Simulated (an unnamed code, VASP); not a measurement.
**Bi3B2: VASP beside the unnamed code**

```xyz
5
Lattice="6.8827 0.0000 0.0000 -3.4413 5.9606 0.0000 0.0000 0.0000 3.5449" Properties=species:S:1:pos:R:3 pbc="T T T"
B     3.4413    1.9869    1.7724
B     0.0000    3.9737    1.7724
Bi    3.4413    0.0000    0.0000
Bi   -1.7207    2.9803    0.0000
Bi    1.7207    2.9803    0.0000
```

Alike in both runs: task relaxation of cell and atoms; functional PBE; k mesh 6 × 6 × 10; occupations gaussian, width 0.1 eV; no spin polarisation.

|  | VASP | unnamed code |
| --- | --- | --- |
| version | VASP 6.6.1 | unnamed code |
| potentials or method | VASP PAW PBE potentials, release 64 (B, Bi_d) | scalar-relativistic, plane waves, PAW |
| plane-wave cutoff (eV) | 600 | 420 |
| valence electrons in the cell | 51 | 51 |

VASP gave:

| Property | Result |
| --- | --- |
| gap on the k mesh at the Fermi level, each at its own relaxed structure (eV) | none |
| relaxed volume (Å³/atom) | 28.90 |
| relaxed length of the cell vector where the two differ most in proportion (Å) | 3.612 |

Question: Estimate the unnamed code's values.

Answer: gap on the k mesh at the Fermi level, each at its own relaxed structure (eV): none; relaxed volume (Å³/atom): 28.88; relaxed length of the cell vector where the two differ most in proportion (Å): 3.611.

A gap of «none» marks a metal or a gap that the smearing closes.

Spin-orbit coupling is off throughout.

Time and hardware:

- unnamed code: 67 s of wall time on 1 thread of an Arm Neoverse V1, started by `dft run input.yaml --threads 1 --pin off --max-ram 2560MiB --backend cpu --events-out ev --progress --plain --runs-dir out`.

Each time is that of a single run on a shared host, so it is rough. The unnamed code's time covers its whole relaxation, of 5 steps. The unnamed code was a development build. These times show the scale of the cost.
